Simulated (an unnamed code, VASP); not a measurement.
## Two plane-wave programs on NaH

Contents of INCAR:

```
SYSTEM = NaH
PREC = Accurate
ENCUT = 520
EDIFF = 1E-6
ISMEAR = 0
SIGMA = 0.05
LREAL = .False.
LASPH = .True.
NELM = 60
ALGO = Normal
ISIF = 2
LWAVE = .False.
LCHARG = .False.
GGA = CA
NBANDS = 11
```

The input KPOINTS:

```
Automatic mesh
0
Gamma
  12 12 12
  0 0 0
```

File POSCAR:

```
NaH
1.0
    2.9954986561      0.3601625950      0.3601625950
    0.3601625950      2.9954986561      0.3601625950
    0.3601625950      0.3601625950      2.9954986561
Na H
1 1
Direct
    0.0000000000      0.0000000000      0.0000000000
    0.5000000000      0.5000000000      0.5000000000
```

Input for the unnamed code:

```yaml
crystal:
  lattice:
    - [2.9954986561, 0.360162595, 0.360162595]
    - [0.360162595, 2.9954986561, 0.360162595]
    - [0.360162595, 0.360162595, 2.9954986561]
  atoms:
    - { symbol: Na, position: [0.0, 0.0, 0.0] }
    - { symbol: H, position: [0.5, 0.5, 0.5] }
basis:
  ecutwfc: 420
kpoints:
  mp_grid: { grid: [12, 12, 12] }
hamiltonian:
  xc: lda
scf:
  occupations: { method: gaussian, width: 0.05 }
output:
  forces: true
  stress: true
  eigenvalues: true
```

Alike in both runs: task single point; functional LDA; k mesh 12 × 12 × 12; occupations gaussian, width 0.05 eV; no spin polarisation.

|  | VASP | unnamed code |
| --- | --- | --- |
| version | VASP 6.6.1 | unnamed code |
| potentials or method | VASP PAW LDA potentials, release 64 (Na_pv, H) | scalar-relativistic, plane waves, PAW |
| plane-wave cutoff (eV) | 520 | 420 |
| valence electrons in the cell | 8 | 10 |

```csv
,VASP,unnamed code,unnamed code less VASP
gap on the k mesh at the Fermi level (eV),1.95,1.95,+0.003
least direct gap on the mesh (eV),4.28,4.29,+0.004
pressure (GPa),-0.8,-0.8,+0.05
"traceless stress, the component that is largest in VASP (GPa)",2.20,2.20,+0.006
```

LDA's correlation is that of Perdew and Zunger in VASP and of Perdew and Wang (1992) in the unnamed code. VASP's potentials hold 8 valence electrons a cell and the unnamed code's 10, so a difference there can come from the potentials and not from the codes.

Time and hardware:

|  | unnamed code | VASP |
| --- | --- | --- |
| wall time | 2.5 s | not given |
| run on | 1 thread | 1 core |
| processor | not recorded | Intel Xeon Platinum 8259CL (Skylake/Cascade Lake) |
| launch command | `dft run input.yaml --threads 1 --pin off --max-ram 1228MiB --backend cpu --events-out ev --progress --plain --runs-dir out` | `mpirun -np 1 vasp_std > vasp.out` |

Each run was timed once on a shared host, so it is rough. A run may also have computed things that aren't shown. The unnamed code was a development build. These times show the scale of the cost.
